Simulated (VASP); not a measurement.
A run of VASP 6.6.1:

INCAR

```
SYSTEM = B3W
PREC     = Accurate       ! precision mode
ENCUT    = 500            ! plane-wave cutoff, eV
EDIFF    = 1E-7           ! SCF threshold, eV
ISMEAR   = 0              ! smearing method
SIGMA    = 0.1            ! smearing width, eV
LREAL    = .FALSE.        ! projectors in reciprocal space
LASPH    = .TRUE.         ! aspherical terms in the spheres
NELM     = 120            ! most SCF steps
ALGO     = Normal         ! electronic algorithm
ISIF     = 3              ! what is computed and relaxed
LWAVE    = .FALSE.        ! write WAVECAR
LCHARG   = .FALSE.        ! write CHGCAR
GGA      = PE             ! functional
IBRION   = 2              ! ionic algorithm
NSW      = 90             ! ionic steps
EDIFFG   = -0.04          ! ionic threshold
GGA_COMPAT= .FALSE.      
NELMIN   = 4
```

Contents of KPOINTS:

```
Automatic mesh
0
G
  4 4 4
  0 0 0
```

POSCAR

```
B3W
1.0
    4.1879746067      0.0000000000      0.0000000000
    0.0000000000      4.1879746067      0.0000000000
    0.0000000000      0.0000000000      4.1879746067
B W
6 2
Direct
    0.0000000000      0.5000000000      0.2500000000
    0.0000000000      0.5000000000      0.7500000000
    0.2500000000      0.0000000000      0.5000000000
    0.7500000000      0.0000000000      0.5000000000
    0.5000000000      0.7500000000      0.0000000000
    0.5000000000      0.2500000000      0.0000000000
    0.0000000000      0.0000000000      0.0000000000
    0.5000000000      0.5000000000      0.5000000000
```

Potentials or basis: VASP PAW PBE potentials, release 64 (B, W_sv).

Run with:

```console
$ cat potpaw_PBE.64/B/POTCAR potpaw_PBE.64/W_sv/POTCAR > POTCAR
$ mpirun -np 1 vasp_std > vasp.out
```

Hardware: 1 thread of Intel(R) Xeon(R) Processor (Emerald Rapids) (shared host).

Problem. Estimate the wall time of this run.

Solution. Run time: 48 s on 1 thread of Intel(R) Xeon(R) Processor (Emerald Rapids) (shared host), peak memory 0.19 GiB. Counts: scf iterations 33, k points 10, ion steps 3.
